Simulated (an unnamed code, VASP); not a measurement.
## AgO in VASP and in the unnamed code

The input INCAR:

```
ALGO = Normal
EDIFF = 1E-7
ENCUT = 520
GGA = PS
ISIF = 2
ISMEAR = 0
LASPH = True
LCHARG = False
LREAL = False
LWAVE = False
NBANDS = 16
NELM = 80
PREC = Accurate
SIGMA = 0.15
```

Contents of KPOINTS:

```
k-points
0
Gamma
  18 18 18
```

File POSCAR:

```
AgO
1.0
    0.0000000000      2.3478000000      2.3478000000
    2.3478000000      0.0000000000      2.3478000000
    2.3478000000      2.3478000000      0.0000000000
Ag O
1 1
Direct
    0.0000000000      0.0000000000      0.0000000000
    0.7500000000      0.7500000000      0.7500000000
```

Input for the unnamed code:

```yaml
crystal:
  lattice:
    - [0.0, 2.3478, 2.3478]
    - [2.3478, 0.0, 2.3478]
    - [2.3478, 2.3478, 0.0]
  atoms:
    - { symbol: Ag, position: [0.0, 0.0, 0.0] }
    - { symbol: O, position: [0.75, 0.75, 0.75] }
basis:
  ecutwfc: 420
kpoints:
  mp_grid: { grid: [18, 18, 18] }
hamiltonian:
  xc: pbesol
scf:
  occupations: { method: gaussian, width: 0.15 }
output:
  forces: true
  stress: true
  eigenvalues: true
```

Change from the starting cell: strain -0.025 along x and y, -0.025 along z, atoms carried along.

Alike in both runs: task single point; functional PBEsol; k mesh 18 × 18 × 18; occupations gaussian, width 0.15 eV; no spin polarisation.

|  | VASP | unnamed code |
| --- | --- | --- |
| version | VASP 6.6.1 | unnamed code |
| potentials or method | VASP PAW PBE potentials, release 64 (Ag, O) | scalar-relativistic, plane waves, PAW |
| plane-wave cutoff (eV) | 520 | 420 |
| valence electrons in the cell | 17 | 25 |

```tsv
	VASP	unnamed code	unnamed code less VASP
gap on the k mesh at the Fermi level (eV)	none	none	-
pressure (GPa)	25.3	25.5	+0.28
```

VASP's potentials were made for PBE, not for PBEsol. A gap of «none» marks a metal or a gap that the smearing closes. With one functional, cell and mesh, what is left measures potentials, basis and numerics. VASP's potentials hold 17 valence electrons a cell and the unnamed code's 25, so a difference there can come from the potentials and not from the codes.

Time and hardware:

- unnamed code: 7.9 s of wall time on 1 thread of an Arm Neoverse V1, started by `dft run input.yaml --threads 1 --pin off --max-ram 2560MiB --backend cpu --events-out ev --progress --plain --runs-dir out`.

Each run was timed once on a host shared with other jobs, which can slow it. A run may also have computed things that aren't shown. The unnamed code was a development build. These times show the scale of the cost.
